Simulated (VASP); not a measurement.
# BeCd2S3 (P-4m2) in VASP: relaxation of cell and atoms with PBE

Aim: the relaxation of cell and atoms of BeCd2S3 with PBE.

All numbers are computed with VASP 6.6.1; they aren't measurements. Logs are shortened: lines on timing, memory, paths and dates and some standing lists are left out, and cuts for length are marked.

**1. The cell of the first run**

The structure is tetragonal, space group P-4m2 (No. 115). Conventional cell: a = 3.835 Å, b = 3.835 Å, c = 8.460 Å, α = 90.00°, β = 90.00°, γ = 90.00°. Within 3.6 Å of Be (site symmetry -4m2) lie 4 S at 2.71 Å and 4 Cd at 2.92 Å. Cd (site symmetry 2mm) has 7 S at 2.90 to 3.01 Å and 2 Be at 2.92 Å and 4 Cd at 3.83 Å within 3.9 Å. S (site symmetry 2mm) has 5 Cd at 2.90 to 3.01 Å and 10 S at 3.35 to 3.83 Å and 2 Be at 3.77 Å within 3.9 Å. S (site symmetry -4m2) has 4 Be at 2.71 Å and 4 Cd at 2.92 Å within 3.6 Å.

The cell was generated, and may not be a known phase.

**2. Relaxation of cell and atoms, PBE**

INCAR reads:

```
PREC     = Accurate       # precision mode
ENCUT    = 600            # plane-wave cutoff, eV
EDIFF    = 1E-7           # SCF threshold, eV
ISMEAR   = 0              # smearing method
SIGMA    = 0.15           # smearing width, eV
LREAL    = False          # projectors in reciprocal space
LASPH    = True           # aspherical terms in the spheres
NELM     = 120            # most SCF steps
ALGO     = Normal         # electronic algorithm
ISIF     = 3              # what is computed and relaxed
LWAVE    = False          # write WAVECAR
LCHARG   = False          # write CHGCAR
GGA      = PE             # functional
IBRION   = 2              # ionic algorithm
NSW      = 36             # ionic steps
EDIFFG   = -0.08          # ionic threshold
GGA_COMPAT= False        
NELMIN   = 4
```

KPOINTS reads:

```
Automatic mesh
0
Gamma
  3 3 2
```

POSCAR reads:

```
BeCd2S3
1.0
    3.8347747600      0.0000000000      0.0000000000
    0.0000000000      3.8347747600      0.0000000000
    0.0000000000      0.0000000000      8.4598786700
Be Cd S
1 2 3
Direct
    0.5000000000      0.5000000000      0.0000000000
    0.5000000000      0.0000000000      0.7391930200
    0.0000000000      0.5000000000      0.2608069800
    0.5000000000      0.0000000000      0.3837740100
    0.0000000000      0.5000000000      0.6162259900
    0.0000000000      0.0000000000      0.0000000000
```

Potentials or basis: VASP PAW PBE potentials, release 64 (Be, Cd, S).

The run is started by

```
$ cat potpaw_PBE.64/Be/POTCAR potpaw_PBE.64/Cd/POTCAR potpaw_PBE.64/S/POTCAR > POTCAR
$ mpirun -np 1 vasp_std > vasp.out
```

OUTCAR:

```text
PREC = Accurate
   ENCUT = 600
   EDIFF = 1E-7
   ISMEAR = 0
   LREAL = False
   LASPH = True
   NELM = 120
   ISIF = 3
   GGA = PE
   IBRION = 2
   NSW = 36
   EDIFFG = -0.08
   NELMIN = 4

 ion  position               nearest neighbor table
   1  0.500  0.500  0.000-   2 2.92   3 2.92   2 2.92   3 2.92
   2  0.500  0.000  0.739-   5 2.90   5 2.90   5 2.90   5 2.90   1 2.92   6 2.92   6 2.92   1 2.92
                             4 3.01
   3  0.000  0.500  0.261-   4 2.90   4 2.90   4 2.90   4 2.90   6 2.92   1 2.92   6 2.92   1 2.92
                             5 3.01
   4  0.500  0.000  0.384-   3 2.90   3 2.90   3 2.90   3 2.90   2 3.01
   5  0.000  0.500  0.616-   2 2.90   2 2.90   2 2.90   2 2.90   3 3.01
   6  0.000  0.000  0.000-   2 2.92   3 2.92   3 2.92   2 2.92

  LATTYP: Found a simple tetragonal cell.
 ALAT       =     3.8347747600
 C/A-ratio  =     2.2060953249

  Lattice vectors:

 A1 = (   3.8347747600,   0.0000000000,   0.0000000000)
 A2 = (   0.0000000000,   3.8347747600,   0.0000000000)
 A3 = (   0.0000000000,   0.0000000000,   8.4598786700)

Analysis of symmetry for initial positions (statically):
=====================================================================
 Subroutine PRICEL returns:
 Original cell was already a primitive cell.

 Routine SETGRP: Setting up the symmetry group for a
 simple tetragonal supercell.

 Subroutine GETGRP returns: Found  8 space group operations
 (whereof  8 operations were pure point group operations)
 out of a pool of 16 trial point group operations.

The static configuration has the point symmetry D_2d.

Analysis of symmetry for dynamics (positions and initial velocities):
=====================================================================
 Subroutine PRICEL returns:
 Original cell was already a primitive cell.

 Routine SETGRP: Setting up the symmetry group for a
 simple tetragonal supercell.

 Subroutine GETGRP returns: Found  8 space group operations
 (whereof  8 operations were pure point group operations)
 out of a pool of 16 trial point group operations.

The dynamic configuration has the point symmetry D_2d.

 Subroutine INISYM returns: Found  8 space group operations
 (whereof  8 operations are pure point group operations),
 and found     1 'primitive' translations

----------------------------------------------------------------------------------------

                                     Primitive cell

  volume of cell :     124.4067

  direct lattice vectors                    reciprocal lattice vectors
     3.834774760  0.000000000  0.000000000     0.260771509  0.000000000  0.000000000
     0.000000000  3.834774760  0.000000000     0.000000000  0.260771509  0.000000000
     0.000000000  0.000000000  8.459878670     0.000000000  0.000000000  0.118205005

  length of vectors
     3.834774760  3.834774760  8.459878670     0.260771509  0.260771509  0.118205005

  position of ions in fractional coordinates (direct lattice)
     0.500000000  0.500000000  0.000000000
     0.500000000  0.000000000  0.739193020
     0.000000000  0.500000000  0.260806980
     0.500000000  0.000000000  0.383774010
     0.000000000  0.500000000  0.616225990
     0.000000000  0.000000000  0.000000000

  ion indices of the primitive-cell ions
   primitive index   ion index
                 1           1
                 2           2
                 3           3
                 4           4
                 5           5
                 6           6

----------------------------------------------------------------------------------------

 KPOINTS: Automatic mesh

Automatic generation of k-mesh.
 Grid dimensions read from file:
 generate k-points for:    3    3    2

 Generating k-lattice:

  Cartesian coordinates                     Fractional coordinates (reciprocal lattice)
     0.086923836  0.000000000  0.000000000     0.333333333  0.000000000  0.000000000
     0.000000000  0.086923836  0.000000000     0.000000000  0.333333333  0.000000000
     0.000000000  0.000000000  0.059102502     0.000000000  0.000000000  0.500000000

  Length of vectors
     0.086923836  0.086923836  0.059102502

  Shift w.r.t. Gamma in fractional coordinates (k-lattice)
     0.000000000  0.000000000  0.000000000

 Subroutine IBZKPT returns following result:
 ===========================================

 Found      6 irreducible k-points:

 Following reciprocal coordinates:
            Coordinates               Weight
  0.000000  0.000000  0.000000      1.000000
  0.333333  0.000000  0.000000      4.000000
  0.333333  0.333333  0.000000      4.000000
  0.000000  0.000000  0.500000      1.000000
  0.333333  0.000000  0.500000      4.000000
  0.333333  0.333333  0.500000      4.000000
   k-points           NKPTS =      6   k-points in BZ     NKDIM =      6   number of bands    NBANDS=     26
   number of dos      NEDOS =    301   number of ions     NIONS =      6
   total plane-waves  NPLWV =  71680
   dimension x,y,z NGX =    32 NGY =   32 NGZ =   70
   dimension x,y,z NGXF=    64 NGYF=   64 NGZF=  140
   ions per type =               1   2   3
   NGX,Y,Z   is equivalent  to a cutoff of  13.87, 13.87, 13.76 a.u.
   NGXF,Y,Z  is equivalent  to a cutoff of  27.75, 27.75, 27.51 a.u.
 SYSTEM =  unknown system
   PREC   = accura    normal or accurate (medium, high low for compatibility)
   ISTART =      0    job   : 0-new  1-cont  2-samecut
   ICHARG =      2    charge: 1-file 2-atom 10-const
   ISPIN  =      1    spin polarized calculation?
   LNONCOLLINEAR =      F non collinear calculations
   LSORBIT =      F    spin-orbit coupling
   LASPH  =      T    aspherical Exc in radial PAW
   ENCUT  =  600.0 eV  44.10 Ry    6.64 a.u.   7.66  7.66 16.90*2*pi/ulx,y,z
   NELM   =    120;   NELMIN=  4; NELMDL= -5     # of ELM steps
   EDIFF  = 0.1E-06   stopping-criterion for ELM
   LREAL  =      F    real-space projection
   EDIFFG = -.8E-01   stopping-criterion for IOM
   NSW    =     36    number of steps for IOM
   IBRION =      2    ionic relax: 0-MD 1-quasi-New 2-CG
   NFREE  =      1    steps in history (QN), initial steepest desc. (CG)
   ISIF   =      3    stress and relaxation
   ISYM   =      2    0-nonsym 1-usesym 2-fastsym
   POTIM  = 0.5000    time-step for ionic-motion
   TEBEG  =    0.0;   TEEND  =   0.0 temperature during run
   PSTRESS=    0.0 pullay stress
   NELECT =      44.0000    total number of electrons
   NUPDOWN=      -1.0000    fix difference up-down
   EMIN   =  10.00;   EMAX   =-10.00  energy-range for DOS
   EFERMI =   0.00;   METHOD = LEGACY
   ISMEAR =     0;   SIGMA  =   0.15  broadening in eV -4-tet -1-fermi 0-gaus
   EFERMI_NEDOS =   21; number of points for ismear=-14 and -15
   IALGO  =     38    algorithm
   IMIX   =      4    mixing-type and parameters
     AMIX     =   0.40;   BMIX     =  1.00
     AMIX_MAG =   1.60;   BMIX_MAG =  1.00
  volume/ion in A,a.u.               =      20.73       139.92
  Fermi-wavevector in a.u.,A,eV,Ry     =   1.157740  2.187812 18.236736  1.340362
  Thomas-Fermi vector in A             =   2.294349
   LORBIT       =      0    0 simple, 1 ext, 2 COOP (PROOUT), +10 PAW based schemes
   GGA     = PE    functional components
   LHFCALC =     F    Hartree Fock is set to
   AEXX    =    0.0000 exact exchange contribution
   IVDW    =     0    specifies the selected vdW correction
   LEPSILON=     F    determine dielectric tensor
   LRPA    =     F    only Hartree local field effects (RPA)
 conjugate gradient relaxation of ions
 non-spin polarized calculation
 Gauss-broadening in eV      SIGMA  =   0.15
  energy-cutoff  :      600.00
  volume of cell :      124.41
 maximum number of plane-waves:      4177
 NGX is ok and might be reduce to    30

--------------------------------------- Ionic step        1  -------------------------------------------

 number of electron      43.9999995 magnetization

 Free energy of the ion-electron system (eV)
  ---------------------------------------------------
  ext. energy  EPLUGINS =         0.00000000
  ---------------------------------------------------
  free energy    TOTEN  =       -15.73015619 eV

  energy without entropy =      -15.64065782  energy(sigma->0) =      -15.68540701

------------------------ aborting loop because EDIFF is reached ----------------------------------------

  FORCE on cell =-STRESS in cart. coord.  units (eV):
  Direction    XX          YY          ZZ          XY          YZ          ZX
  --------------------------------------------------------------------------------------
  -------------------------------------------------------------------------------------
  Total       -6.1725405     -6.1725405     -2.5877514      0.0000000      0.0000000     -0.0000000
  in kB      -79.4933278    -79.4933278    -33.3264677      0.0000000      0.0000000     -0.0000000
  external PRESSURE =     -64.1043744 kB  Pullay stress =       0.0000000 kB
[... 101 lines left out ...]
  FREE ENERGIE OF THE ION-ELECTRON SYSTEM (eV)
  ---------------------------------------------------
  free  energy   TOTEN  =       -16.3259749259 eV

  energy  without entropy=      -16.2521047102  energy(sigma->0) =      -16.28903982

 E-fermi :   3.7329     XC(G=0): -10.0245

 val. band max:        3.6605472818   @ k =   0.3333   0.0000   0.5000
 cond. band min:       3.8683918606   @ k =   0.3333   0.3333   0.5000
 fundamental gap:      0.2078445788
 Fermi energy:         3.7329333272

 k-point     1 :       0.0000    0.0000    0.0000
  band No.  band energies     occupation
      1      -9.9175      2.00000
      2      -9.3657      2.00000
      3      -9.1336      2.00000
      4      -4.8809      2.00000
      5      -4.8699      2.00000
      6      -4.6387      2.00000
[... 163 lines left out ...]
     25       5.7938      0.00000
     26       6.4407      0.00000

[... ionic steps 4 to 25 ...]

--------------------------------------- Ionic step       26  -------------------------------------------

 number of electron      44.0000009 magnetization

------------------------ aborting loop because EDIFF is reached ----------------------------------------

  FORCE on cell =-STRESS in cart. coord.  units (eV):
  Direction    XX          YY          ZZ          XY          YZ          ZX
  --------------------------------------------------------------------------------------
  -------------------------------------------------------------------------------------
  Total       -0.6515592     -0.6515592     -0.2576574      0.0000000      0.0000000      0.0000000
  in kB       -7.0397087     -7.0397087     -2.7838348      0.0000000      0.0000000      0.0000000
  external PRESSURE =      -5.6210841 kB  Pullay stress =       0.0000000 kB
[... 65 lines left out ...]
  energy  without entropy=      -17.6730080764  energy(sigma->0) =      -17.67300886

--------------------------------------- Ionic step       28  -------------------------------------------

 number of electron      44.0000002 magnetization

 Free energy of the ion-electron system (eV)
  ---------------------------------------------------
  ext. energy  EPLUGINS =         0.00000000
  ---------------------------------------------------
  free energy    TOTEN  =       -17.67433854 eV

  energy without entropy =      -17.67433683  energy(sigma->0) =      -17.67433769

 E-fermi :   2.0227     XC(G=0):  -8.6003

 val. band max:        1.5338121979   @ k =   0.3333   0.0000   0.5000
 cond. band min:       2.4641495755   @ k =   0.0000   0.0000   0.0000
 fundamental gap:      0.9303373776
 Fermi energy:         2.0226571015

 k-point     1 :       0.0000    0.0000    0.0000
  band No.  band energies     occupation
      1     -11.6420      2.00000
      2     -11.2906      2.00000
      3     -10.4593      2.00000
      4      -6.9432      2.00000
      5      -6.6925      2.00000
      6      -6.5972      2.00000
[... 196 lines left out ...]
  FREE ENERGIE OF THE ION-ELECTRON SYSTEM (eV)
  ---------------------------------------------------
  free  energy   TOTEN  =       -17.6743385383 eV

  energy  without entropy=      -17.6743368322  energy(sigma->0) =      -17.67433769

 reached required accuracy - stopping structural energy minimisation
```

Run time: 10 min. Hardware: 1 thread of Intel Xeon 8481C, shared host; peak memory 0.27 GiB.

Results:

```yaml
Free_energy: -17.6743 eV
Relaxed_volume: 24.45 Å³/atom
Relaxed_cell: a = 3.568 Å, b = 3.568 Å, c = 11.527 Å, α = 90.00°, β = 90.00°, γ = 90.00°
Space_group_after_relaxing_to_0.1_Å: P-4m2 (No. 115)
Energy_gained_by_relaxing: 324.0 meV/atom
Ionic_steps: 28
Pressure_after_relaxing: 0.1 GPa
Largest_force_after_relaxing: 0.047 eV/Å
Band_gap_on_the_k_mesh: 0.93 eV (least direct gap 1.81 eV)
```

Forces on the atoms (eV/Å):
```
Be   0.000  0.000  0.000
Cd   0.000  0.000  0.047
Cd   0.000  0.000 -0.047
S    0.000  0.000 -0.022
S    0.000  0.000  0.022
S    0.000  0.000  0.000
```

The path:
| step | energy change (eV) | largest force (eV/Å) | pressure (GPa) | volume (Å³) |
| --- | --- | --- | --- | --- |
| 1 | 0.0000 | 1.1750 | -6.41 | 124.41 |
| 2 | -0.5763 | 1.0236 | 0.79 | 110.03 |
| 3 | -0.5958 | 0.9528 | 2.97 | 107.27 |
| 4 | -0.8705 | 0.6672 | 3.52 | 108.00 |
| 5 | -1.1167 | 0.1678 | 6.81 | 109.17 |
| 6 | -1.3413 | 0.2735 | 2.26 | 116.92 |
| 7 | -1.3990 | 0.3615 | -1.80 | 126.60 |
| 8 | -1.4038 | 0.3478 | -1.05 | 124.52 |
| 9 | -1.4345 | 0.3089 | -0.82 | 125.72 |
| 10 | -1.4944 | 0.2039 | 0.03 | 129.23 |
| 11 | -1.4918 | 0.1413 | 1.97 | 135.83 |
| 12 | -1.5106 | 0.1453 | 1.02 | 132.75 |
| 13 | -1.5261 | 0.1734 | -0.30 | 137.74 |
| 14 | -1.5263 | 0.1763 | -0.41 | 138.22 |
| 15 | -1.5345 | 0.1869 | -0.36 | 138.59 |
| 16 | -1.5607 | 0.2239 | -0.21 | 139.69 |
| 17 | -1.6253 | 0.3024 | 0.00 | 141.87 |
| 18 | -1.7927 | 0.3526 | -0.03 | 146.16 |
| 19 | -1.5878 | 1.1040 | -0.36 | 154.47 |
| 20 | -1.8699 | 0.2511 | -0.24 | 147.79 |
| 21 | -1.8910 | 0.3458 | -0.51 | 150.36 |
| 22 | -1.8958 | 0.2779 | -0.42 | 149.33 |
| 23 | -1.9187 | 0.1912 | -0.01 | 148.22 |
| 24 | -1.9187 | 0.1928 | -0.02 | 148.23 |
| 25 | -1.9305 | 0.1497 | -0.20 | 148.26 |
| 26 | -1.9406 | 0.0714 | -0.56 | 148.29 |
| 27 | -1.9429 | 0.0787 | 0.45 | 145.79 |
| 28 | -1.9442 | 0.0469 | 0.06 | 146.73 |

Final structure:
```xyz
6
Lattice="3.5679 0.0000 0.0000 0.0000 3.5679 0.0000 0.0000 0.0000 11.5267" Properties=species:S:1:pos:R:3 pbc="T T T"
Be    1.7839    1.7839    0.0000
Cd    1.7839    0.0000    6.8776
Cd    0.0000    1.7839    4.6490
S     1.7839    0.0000    4.0840
S     0.0000    1.7839    7.4426
S     0.0000    0.0000    0.0000
```

Levels at points of the mesh, in eV from the valence-band top:
```tsv
k point	band 18	band 19	band 20	band 21	band 22	band 23	band 24	band 25	band 26
(0.00, 0.00, 0.00)	-1.34	-1.34	-1.04	-1.04	-0.88	0.93	1.64	1.72	5.49
(0.00, 0.00, 0.50)	-1.35	-1.35	-1.15	-1.03	-1.03	1.15	1.64	1.65	4.96
```

Caveat: the k points lie up to 0.59 Å⁻¹ apart in the final cell; the volume moved by over 15 % at a fixed basis, so the end points are rough; the relaxation stopped at a loose force limit of 0.08 eV/Å, so its end isn't a converged minimum. A k mesh can miss the band edges.
